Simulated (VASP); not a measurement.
# SiW12 in VASP: single point with PBE+D3(BJ)

Aim: the single point of SiW12 with PBE+D3(BJ).

All numbers are computed with VASP 6.6.1; they aren't measurements. Logs are shortened: lines on timing, memory, paths and dates and some standing lists are left out, and cuts for length are marked.

### Step 1. The cell of the first run

The cell holds a slab with vacuum, 13 atoms: a = 5.664 Å, b = 5.664 Å, c = 21.150 Å, α = 90.00°, β = 90.00°, γ = 90.00°.

### Step 2. Single point, PBE+D3(BJ)

File INCAR:

```
SYSTEM = SiW12
PREC = Accurate ; ENCUT = 520
EDIFF = 1E-6 ; ISMEAR = 0
SIGMA = 0.1 ; LREAL = .False.
LASPH = .True. ; NELM = 80
ALGO = Normal ; ISIF = 2
LWAVE = .False. ; LCHARG = .False.
LDIPOL = .True. ; IDIPOL = 3
DIPOL = 0.5 0.5 0.301 ; GGA = PE
IVDW = 12 ; NBANDS = 98
```

File KPOINTS:

```
Automatic mesh
0
Gamma
  5 5 1
  0 0 0
```

File POSCAR:

```
SiW12
1.0
    5.6644156868      0.0000000000      0.0000000000
    0.0000000000      5.6644156868      0.0000000000
    0.0000000000      0.0000000000     21.1500668291
W Si
12 1
Direct
    0.2500000000      0.2500000000      0.1891246979
    0.2500000000      0.7500000000      0.1891246979
    0.7500000000      0.2500000000      0.1891246979
    0.7500000000      0.7500000000      0.1891246979
    0.0000000000      0.0000000000      0.2848852803
    0.0000000000      0.5000000000      0.2848852803
    0.5000000000      0.0000000000      0.2848852803
    0.5000000000      0.5000000000      0.2848852803
    0.2500000000      0.2500000000      0.3806166143
    0.2500000000      0.7500000000      0.3806166143
    0.7500000000      0.2500000000      0.3806166143
    0.7500000000      0.7500000000      0.3806166143
    0.2500000000      0.3333333333      0.4988195505
```

Potentials or basis: VASP PAW PBE potentials, release 64 (W_sv, Si).

The run is started by

```sh
cat potpaw_PBE.64/W_sv/POTCAR potpaw_PBE.64/Si/POTCAR > POTCAR
mpirun -np 1 vasp_std > vasp.out
```

OUTCAR:

```text
SYSTEM = SiW12
   PREC = Accurate
   ENCUT = 520
   EDIFF = 1E-6
   ISMEAR = 0
   LREAL = .False.
   LASPH = .True.
   NELM = 80
   ISIF = 2
   GGA = PE
   IVDW = 12
 IVDW          = 12

 ion  position               nearest neighbor table
   1  0.250  0.250  0.189-   2 2.83   3 2.83   2 2.83   3 2.83   7 2.85   8 2.85   5 2.85   6 2.85

   2  0.250  0.750  0.189-   1 2.83   4 2.83   1 2.83   4 2.83   7 2.85   8 2.85   5 2.85   6 2.85

   3  0.750  0.250  0.189-   1 2.83   4 2.83   4 2.83   1 2.83   7 2.85   8 2.85   5 2.85   6 2.85
[... 15 lines left out ...]
  11  0.750  0.250  0.381-   9 2.83  12 2.83  12 2.83   9 2.83   5 2.85   6 2.85   7 2.85   8 2.85

  12  0.750  0.750  0.381-  10 2.83  11 2.83  11 2.83  10 2.83   5 2.85   6 2.85   7 2.85   8 2.85

  13  0.250  0.333  0.499-   9 2.54

  LATTYP: Found a simple tetragonal cell.
 ALAT       =     5.6644156868
 C/A-ratio  =     3.7338479375

  Lattice vectors:

 A1 = (   5.6644156868,   0.0000000000,   0.0000000000)
 A2 = (   0.0000000000,   5.6644156868,   0.0000000000)
 A3 = (   0.0000000000,   0.0000000000,  21.1500668291)

Analysis of symmetry for initial positions (statically):
=====================================================================
 Subroutine PRICEL returns:
 Original cell was already a primitive cell.

 Routine SETGRP: Setting up the symmetry group for a
 simple tetragonal supercell.

 Subroutine GETGRP returns: Found  2 space group operations
 (whereof  1 operations were pure point group operations)
 out of a pool of 16 trial point group operations.

The static configuration has the point symmetry C_1 .
 The point group associated with its full space group is C_1h.

Analysis of symmetry for dynamics (positions and initial velocities):
=====================================================================
 Subroutine PRICEL returns:
 Original cell was already a primitive cell.

 Routine SETGRP: Setting up the symmetry group for a
 simple tetragonal supercell.

 Subroutine GETGRP returns: Found  2 space group operations
 (whereof  1 operations were pure point group operations)
 out of a pool of 16 trial point group operations.

The dynamic configuration has the point symmetry C_1 .
 The point group associated with its full space group is C_1h.

 Subroutine INISYM returns: Found  2 space group operations
 (whereof  1 operations are pure point group operations),
 and found     1 'primitive' translations

----------------------------------------------------------------------------------------

                                     Primitive cell

  volume of cell :     678.6127

  direct lattice vectors                    reciprocal lattice vectors
     5.664415687  0.000000000  0.000000000     0.176540716  0.000000000  0.000000000
     0.000000000  5.664415687  0.000000000     0.000000000  0.176540716  0.000000000
     0.000000000  0.000000000 21.150066829     0.000000000  0.000000000  0.047281174

  length of vectors
     5.664415687  5.664415687 21.150066829     0.176540716  0.176540716  0.047281174

  position of ions in fractional coordinates (direct lattice)
     0.250000000  0.250000000  0.189124698
     0.250000000  0.750000000  0.189124698
     0.750000000  0.250000000  0.189124698
     0.750000000  0.750000000  0.189124698
     0.000000000  0.000000000  0.284885280
     0.000000000  0.500000000  0.284885280
     0.500000000  0.000000000  0.284885280
     0.500000000  0.500000000  0.284885280
     0.250000000  0.250000000  0.380616614
     0.250000000  0.750000000  0.380616614
     0.750000000  0.250000000  0.380616614
     0.750000000  0.750000000  0.380616614
     0.250000000  0.333333333  0.498819551

  ion indices of the primitive-cell ions
   primitive index   ion index
                 1           1
                 2           2
                 3           3
                 4           4
                 5           5
                 6           6
                 7           7
                 8           8
                 9           9
                10          10
                11          11
                12          12
                13          13

----------------------------------------------------------------------------------------

 KPOINTS: Automatic mesh

Automatic generation of k-mesh.
 Grid dimensions read from file:
 generate k-points for:    5    5    1

 Generating k-lattice:

  Cartesian coordinates                     Fractional coordinates (reciprocal lattice)
     0.035308143  0.000000000  0.000000000     0.200000000  0.000000000  0.000000000
     0.000000000  0.035308143  0.000000000     0.000000000  0.200000000  0.000000000
     0.000000000  0.000000000  0.047281174     0.000000000  0.000000000  1.000000000

  Length of vectors
     0.035308143  0.035308143  0.047281174

  Shift w.r.t. Gamma in fractional coordinates (k-lattice)
     0.000000000  0.000000000  0.000000000

 Subroutine IBZKPT returns following result:
 ===========================================

 Found      9 irreducible k-points:

 Following reciprocal coordinates:
            Coordinates               Weight
  0.000000  0.000000  0.000000      1.000000
  0.200000  0.000000  0.000000      2.000000
  0.000000  0.200000  0.000000      2.000000
  0.400000  0.000000  0.000000      2.000000
  0.000000  0.400000  0.000000      2.000000
  0.200000  0.200000  0.000000      4.000000
  0.400000  0.200000  0.000000      4.000000
 -0.200000  0.400000  0.000000      4.000000
  0.400000  0.400000  0.000000      4.000000
   k-points           NKPTS =      9   k-points in BZ     NKDIM =      9   number of bands    NBANDS=     98
   number of dos      NEDOS =    301   number of ions     NIONS =     13
   total plane-waves  NPLWV = 282240
   dimension x,y,z NGX =    42 NGY =   42 NGZ =  160
   dimension x,y,z NGXF=    84 NGYF=   84 NGZF=  320
   ions per type =              12   1
   NGX,Y,Z   is equivalent  to a cutoff of  12.33, 12.33, 12.58 a.u.
   NGXF,Y,Z  is equivalent  to a cutoff of  24.65, 24.65, 25.15 a.u.
 SYSTEM =  SiW12
   PREC   = accura    normal or accurate (medium, high low for compatibility)
   ISTART =      0    job   : 0-new  1-cont  2-samecut
   ICHARG =      2    charge: 1-file 2-atom 10-const
   ISPIN  =      1    spin polarized calculation?
   LNONCOLLINEAR =      F non collinear calculations
   LSORBIT =      F    spin-orbit coupling
   LASPH  =      T    aspherical Exc in radial PAW
   ENCUT  =  520.0 eV  38.22 Ry    6.18 a.u.  10.53 10.53 39.33*2*pi/ulx,y,z
   NELM   =     80;   NELMIN=  2; NELMDL= -5     # of ELM steps
   EDIFF  = 0.1E-05   stopping-criterion for ELM
   LREAL  =      F    real-space projection
   EDIFFG = 0.1E-04   stopping-criterion for IOM
   NSW    =      0    number of steps for IOM
   IBRION =     -1    ionic relax: 0-MD 1-quasi-New 2-CG
   NFREE  =      0    steps in history (QN), initial steepest desc. (CG)
   ISIF   =      2    stress and relaxation
   ISYM   =      2    0-nonsym 1-usesym 2-fastsym
   POTIM  = 0.5000    time-step for ionic-motion
   TEBEG  =    0.0;   TEEND  =   0.0 temperature during run
   PSTRESS=    0.0 pullay stress
   NELECT =     172.0000    total number of electrons
   NUPDOWN=      -1.0000    fix difference up-down
   EMIN   =  10.00;   EMAX   =-10.00  energy-range for DOS
   EFERMI =   0.00;   METHOD = LEGACY
   ISMEAR =     0;   SIGMA  =   0.10  broadening in eV -4-tet -1-fermi 0-gaus
   EFERMI_NEDOS =   21; number of points for ismear=-14 and -15
   IALGO  =     38    algorithm
   IMIX   =      4    mixing-type and parameters
     AMIX     =   0.40;   BMIX     =  1.00
     AMIX_MAG =   1.60;   BMIX_MAG =  1.00
  volume/ion in A,a.u.               =      52.20       352.27
  Fermi-wavevector in a.u.,A,eV,Ry     =   1.036041  1.957834 14.604238  1.073381
  Thomas-Fermi vector in A             =   2.170413
   LORBIT       =      0    0 simple, 1 ext, 2 COOP (PROOUT), +10 PAW based schemes
   GGA     = PE    functional components
   LHFCALC =     F    Hartree Fock is set to
   AEXX    =    0.0000 exact exchange contribution
   IVDW    =    12    specifies the selected vdW correction
   LEPSILON=     F    determine dielectric tensor
   LRPA    =     F    only Hartree local field effects (RPA)
 non-spin polarized calculation
 Gauss-broadening in eV      SIGMA  =   0.10
  energy-cutoff  :      520.00
  volume of cell :      678.61
 maximum number of plane-waves:     18347
 NGX is ok and might be reduce to    42

 dipolmoment           0.000000      0.000000     -0.005002 electrons x Angstroem

 number of electron     171.9999987 magnetization

 dipolmoment           0.000000      0.000000      0.031074 electrons x Angstroem

 Free energy of the ion-electron system (eV)
  ---------------------------------------------------
  ext. energy  EPLUGINS =         0.00000000
  ---------------------------------------------------
  free energy    TOTEN  =      -141.35668226 eV

  energy without entropy =     -141.24443546  energy(sigma->0) =     -141.30055886

 E-fermi :   0.1838     XC(G=0):  -5.3580

 val. band max:        0.1824652400   @ k =   0.2000   0.0000   0.0000
 cond. band min:       0.2180590071   @ k =   0.0000   0.2000   0.0000
 fundamental gap:      0.0355937671
 Fermi energy:         0.1838252186

 k-point     1 :       0.0000    0.0000    0.0000
  band No.  band energies     occupation
      1     -73.7621      2.00000
      2     -73.7377      2.00000
      3     -73.7020      2.00000
      4     -73.6791      2.00000
      5     -73.6495      2.00000
      6     -73.6426      2.00000
[... 898 lines left out ...]
     97       1.1353      0.00000
     98       1.3177      0.00000

------------------------ aborting loop because EDIFF is reached ----------------------------------------

 vacuum level on the upper side and lower side of the slab       (xc-potential included)        -0.053        -0.217

 Edisp (eV)   -5.21024

 E8    (eV) :    -2.7596

  FORCE on cell =-STRESS in cart. coord.  units (eV):
  Direction    XX          YY          ZZ          XY          YZ          ZX
  --------------------------------------------------------------------------------------
  -------------------------------------------------------------------------------------
  Total     -35.25859   -35.00163    -4.11104     0.00000     0.00718     0.00000
  in kB     -83.24412   -82.63745    -9.70601     0.00000     0.01696     0.00000
  external pressure =      -58.53 kB  Pullay stress =        0.00 kB

 VOLUME and BASIS-vectors are now :
 -----------------------------------------------------------------------------
  energy-cutoff  :      520.00
  volume of cell :      678.61
      direct lattice vectors                 reciprocal lattice vectors
     5.664415687  0.000000000  0.000000000     0.176540716  0.000000000  0.000000000
     0.000000000  5.664415687  0.000000000     0.000000000  0.176540716  0.000000000
     0.000000000  0.000000000 21.150066829     0.000000000  0.000000000  0.047281174

 POSITION                                       TOTAL-FORCE (eV/Angst)
 -----------------------------------------------------------------------------------
      1.41610      1.41610      4.00000         0.000000     -0.057932      0.290083
      1.41610      4.24831      4.00000         0.000000      0.053632      0.044813
      4.24831      1.41610      4.00000         0.000000      0.049774      0.017623
      4.24831      4.24831      4.00000         0.000000     -0.021816      0.021344
      0.00000      0.00000      6.02534        -0.191976     -0.193021     -0.320963
      0.00000      2.83221      6.02534        -0.247033      0.217073     -0.276273
      2.83221      0.00000      6.02534         0.191976     -0.193021     -0.320963
      2.83221      2.83221      6.02534         0.247033      0.217073     -0.276273
      1.41610      1.41610      8.05007         0.000000      0.122202      1.559851
      1.41610      4.24831      8.05007         0.000000     -0.242270      0.593865
      4.24831      1.41610      8.05007         0.000000      0.063933      0.473567
      4.24831      4.24831      8.05007         0.000000     -0.095430      0.120303
      1.41610      1.88814     10.55007         0.000000      0.079801     -1.926976
 -----------------------------------------------------------------------------------
    total drift:                                0.000000     -0.000196     -0.000502

  FREE ENERGIE OF THE ION-ELECTRON SYSTEM (eV)
  ---------------------------------------------------
  free  energy   TOTEN  =      -146.5669230173 eV

  energy  without entropy=     -146.4546762117  energy(sigma->0) =     -146.51079961

 vacuum level on the upper side and lower side of the slab         4.888         4.729
```

It took 32 min on 1 thread of AMD EPYC (Zen 4), shared host; peak memory 0.81 GiB.

Results:

* Free energy: -146.5669 eV
* Largest force: 1.929 eV/Å
* Band gap on the k mesh: zero (bands 86 and 87 overlap by 0.32 eV)
* Dispersion energy per atom: -0.401 eV

Forces on the atoms (eV/Å):
```
W    0.000 -0.058  0.290
W    0.000  0.054  0.045
W    0.000  0.050  0.018
W    0.000 -0.022  0.021
W   -0.192 -0.193 -0.321
W   -0.247  0.217 -0.276
W    0.192 -0.193 -0.321
W    0.247  0.217 -0.276
W    0.000  0.122  1.560
W    0.000 -0.242  0.594
W    0.000  0.064  0.474
W    0.000 -0.095  0.120
Si   0.000  0.080 -1.927
```

Caveat: spin-orbit coupling is left out, which moves the levels of the heavy elements.

The gap in the log of VASP goes by the Fermi energy; the results here count the filled bands.